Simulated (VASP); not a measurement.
Sb2TeO4, 7 atoms in the cell. Symmetry: R32, No. 155, trigonal system. Conventional cell: a = 6.621 Å, b = 6.621 Å, c = 12.428 Å, α = 90.00°, β = 90.00°, γ = 120.00°. Sb (site symmetry 3) has 4 O at 1.94 to 2.20 Å within 2.6 Å. Within 2.9 Å of Te (site symmetry 32) lie 3 O at 2.22 Å. Within 2.6 Å of O (site symmetry 32) lie 2 Sb at 1.94 Å. Within 2.9 Å of O (site symmetry 2) lie 2 Sb at 2.20 Å and 1 Te at 2.22 Å. The cell was generated, and may not be a known phase.

| Quantity | Value |
| --- | --- |
| Program | VASP 6.6.1 |
| Task | single point |
| Functional | PBE |
| Potentials or basis | VASP PAW PBE potentials, release 64 (Sb, Te, O) |
| Cutoff | 600 eV |
| k mesh | 3 × 3 × 3 |
| Occupations | gaussian, width 0.1 eV |
| Spin | no spin polarisation |
| Dipole correction | no |
| Further INCAR settings | ALGO = Normal; EDIFF = 1e-06; NBANDS = 29 |

Potentials or basis: VASP PAW PBE potentials, release 64 (Sb, Te, O).

Run with:

```bash
$ cat potpaw_PBE.64/Sb/POTCAR potpaw_PBE.64/Te/POTCAR potpaw_PBE.64/O/POTCAR > POTCAR
$ mpirun -np 1 vasp_std > vasp.out
```

Hardware: 1 thread of Intel(R) Xeon(R) Processor (Emerald Rapids), on a shared host.

Q: How long does it take, and how much memory?

A: Run time: 46 s on 1 thread of Intel(R) Xeon(R) Processor (Emerald Rapids), with other jobs on the host, peak memory 0.33 GiB. Counts: scf iterations 16, k points 6.
